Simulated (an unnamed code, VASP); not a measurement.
## One calculation of ZnS, two programs

The input INCAR:

```
  ALGO = Normal
  EDIFF = 1E-6
  EDIFFG = -0.008
  ENCUT = 520
  GGA = PE
  IBRION = 2
  ISIF = 2
  ISMEAR = 0
  LASPH = True
  LCHARG = False
  LREAL = False
  LWAVE = False
  NELM = 80
  NSW = 60
  PREC = Accurate
  SIGMA = 0.02
```

File KPOINTS:

```
k-points
0
Gamma
  12 12 4
```

POSCAR

```
ZnS
1.0
    3.8056262611      0.0000000000      0.0000000000
   -1.9028131306      3.2957690194      0.0000000000
    0.0000000000      0.0000000000      6.2415966227
Zn S
2 2
Direct
    0.3333333333      0.6666666667      0.0002666736
    0.6666666667      0.3333333333      0.5002666736
    0.3333333333      0.6666666667      0.3747333264
    0.6666666667      0.3333333333      0.8747333264
```

Input for the unnamed code:

```yaml
crystal:
  lattice:
    - [3.8056262611, 0.0, 0.0]
    - [-1.9028131306, 3.2957690194, 0.0]
    - [0.0, 0.0, 6.2415966227]
  atoms:
    - { symbol: Zn, position: [0.3333333333, 0.6666666667, 0.0002666736] }
    - { symbol: Zn, position: [0.6666666667, 0.3333333333, 0.5002666736] }
    - { symbol: S, position: [0.3333333333, 0.6666666667, 0.3747333264] }
    - { symbol: S, position: [0.6666666667, 0.3333333333, 0.8747333264] }
basis:
  ecutwfc: 420
kpoints:
  mp_grid: { grid: [12, 12, 4] }
hamiltonian:
  xc: pbe
scf:
  occupations: { method: gaussian, width: 0.02 }
output:
  forces: true
  stress: true
  eigenvalues: true
relax:
  adjacent_minimum: "off"
  f_tol: 0.008
  max_steps: 40
```

Change from the starting cell: equal strain along all axes, cell held, atoms relaxed: -1.0 %.

Alike in both runs: task relaxation of the atoms; functional PBE; k mesh 12 × 12 × 4; occupations gaussian, width 0.02 eV; no spin polarisation.

```csv
,VASP,unnamed code
version,VASP 6.6.1,unnamed code
potentials or method,"VASP PAW PBE potentials, release 64 (Zn, S)","scalar-relativistic, plane waves, PAW"
plane-wave cutoff (eV),520,420
valence electrons in the cell,36,36
```

```csv
,VASP,unnamed code,unnamed code less VASP
"gap on the k mesh at the Fermi level, each at its own relaxed structure (eV)",2.22,2.22,-0.005
```

The unnamed code's warnings: stress scf threshold loose.

Noted on VASP's run: the relaxation stopped at its first step, so nothing moved.

Cost of the runs:

|  | unnamed code | VASP |
| --- | --- | --- |
| wall time | 7 s | not given |
| run on | 1 thread | 1 core |
| processor | Intel Xeon 6975P-C (Granite Rapids) | Intel Xeon 6975P-C (Granite Rapids) |
| launch command | `dft run input.yaml --threads 1 --pin off --max-ram 2560MiB --backend cpu --events-out ev --progress --plain --runs-dir out` | `mpirun -np 1 vasp_std > vasp.out` |

Each run was timed once on a host shared with other jobs, which can slow it. The unnamed code's time covers its whole relaxation, of 2 steps. The unnamed code was a development build.
